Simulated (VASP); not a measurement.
Write the native input for VASP 6.6.1 that does the following.

- Task: single point
- Functional: PBE
- Potentials or basis: VASP PAW PBE potentials, release 64 (Ca_sv, F_h, C_h)
- Cutoff: 1010 eV
- k mesh: 2 × 2 × 1
- Occupations: fermi-dirac, width 0.02 eV
- Spin: no spin polarisation
- Dipole correction: no
- Further INCAR settings: LREAL = Auto; ALGO = Normal; EDIFF = 1e-06; NBANDS = 70; NELMDL = -8

The structure of Ca4CF10 lies in POSCAR:

```
Ca4CF10
1.0
    5.4066000000      0.0000000000      0.0000000000
    0.0000000000      5.4066000000      0.0000000000
    0.0000000000      0.0000000000     16.0549500000
Ca F C
4 10 1
Direct
    0.0000000000      0.0000000000      0.0622860900
    0.0348022074      0.4513594108      0.2516156814
    0.5124156270      0.0134156688      0.2288860382
    0.5000000000      0.5000000000      0.0622860900
    0.2320305132      0.7424900777      0.1783292117
    0.2625474327      0.2346624167      0.1319037190
    0.7420335644      0.2423956576     -0.0055868951
    0.2336663144      0.7346502894     -0.0016844426
    0.7208389821      0.7822068129      0.1291626346
    0.7615113781      0.2851916108      0.1627435096
    0.9015073678      0.0379255760      0.3014648275
    0.6058884315      0.8017399171      0.3669354696
    0.3789517037      0.3219649788      0.3013021951
   -0.0457713992     -0.1539308093      0.4298494625
   -0.1385707675     -0.2246084949      0.3575108327
```

These files were run (other wordings do the same):

INCAR

```
PREC = Accurate
ENCUT = 1010
EDIFF = 1E-6
ISMEAR = -1
SIGMA = 0.02
LREAL = Auto
LASPH = T
NELM = 120
ALGO = Normal
ISIF = 2
LWAVE = F
LCHARG = F
GGA = PE
NBANDS = 70
GGA_COMPAT = F
NELMDL = -8
```

KPOINTS

```
regular mesh
0
Gamma
  2 2 1
```

Potentials or basis: VASP PAW PBE potentials, release 64 (Ca_sv, F_h, C_h).

The run is started by

```console
$ cat potpaw_PBE.64/Ca_sv/POTCAR potpaw_PBE.64/F_h/POTCAR potpaw_PBE.64/C_h/POTCAR > POTCAR
$ mpirun -np 1 vasp_std > vasp.out
```

It gave:

The largest force is 0.227 eV/Å and the band gap on the k mesh is 5.02 eV (least direct gap 5.09 eV).

Caveat: the k points lie up to 0.58 Å⁻¹ apart; there is no dipole correction, which matters where the two faces differ.

It took 12 min on 1 thread of Intel(R) Xeon(R) Platinum 8488C (Sapphire Rapids) (shared host), peak memory 1.1 GiB.
